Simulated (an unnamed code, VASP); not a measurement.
**BeCu2SnS4: VASP beside the unnamed code**

```xyz
8
Lattice="-2.7052 2.7052 5.3199 2.7052 -2.7052 5.3199 2.7052 2.7052 -5.3199" Properties=species:S:1:pos:R:3 pbc="T T T"
Cu    0.0000    0.0000    0.0000
Cu    0.0000    2.7052    2.6600
Be    2.7052    0.0000    2.6600
Sn    0.0000    0.0000    5.3199
S     4.1996    1.3690   -1.4557
S     1.3690    1.2108    1.4557
S    -1.4944    1.3361    3.8642
S     1.3361    1.4944    6.7756
```

Alike in both runs: task single point; functional r2SCAN; k mesh 6 × 6 × 6; no spin polarisation.

|  | VASP | unnamed code |
| --- | --- | --- |
| version | VASP 6.6.1 | unnamed code |
| potentials or method | VASP PAW PBE potentials, release 64 (Cu, Be, Sn_d, S) | plane waves, PAW |
| plane-wave cutoff (eV) | 520 | 500 |
| occupations | gaussian, width 0.01 eV | fixed |
| valence electrons in the cell | 62 | 78 |

|  | VASP | unnamed code | unnamed code less VASP |
| --- | --- | --- | --- |
| gap on the k mesh at the Fermi level (eV) | 0.66 | 0.64 | -0.022 |
| pressure (GPa) | -4.3 | -4.3 | -0.01 |
| rms of the force components (eV/Å) | 0.070 | 0.063 | -0.0077 |

VASP's potentials were made for PBE, not for r2SCAN. Atom by atom the forces differ by 0.008 eV/Å (rms over components). VASP's potentials hold 62 valence electrons a cell and the unnamed code's 78, so a difference there can come from the potentials and not from the codes.

How long it took:

- unnamed code: 32 s of wall time on 2 threads of an Arm Neoverse V1, started by `dft run input.yaml --threads 2 --pin off --max-ram 3686MiB --backend cpu --events-out ev --progress --plain --runs-dir out`.

Each time is that of a single run on a shared host, so it is rough. A time includes anything else that the run computed. The unnamed code was a development build.
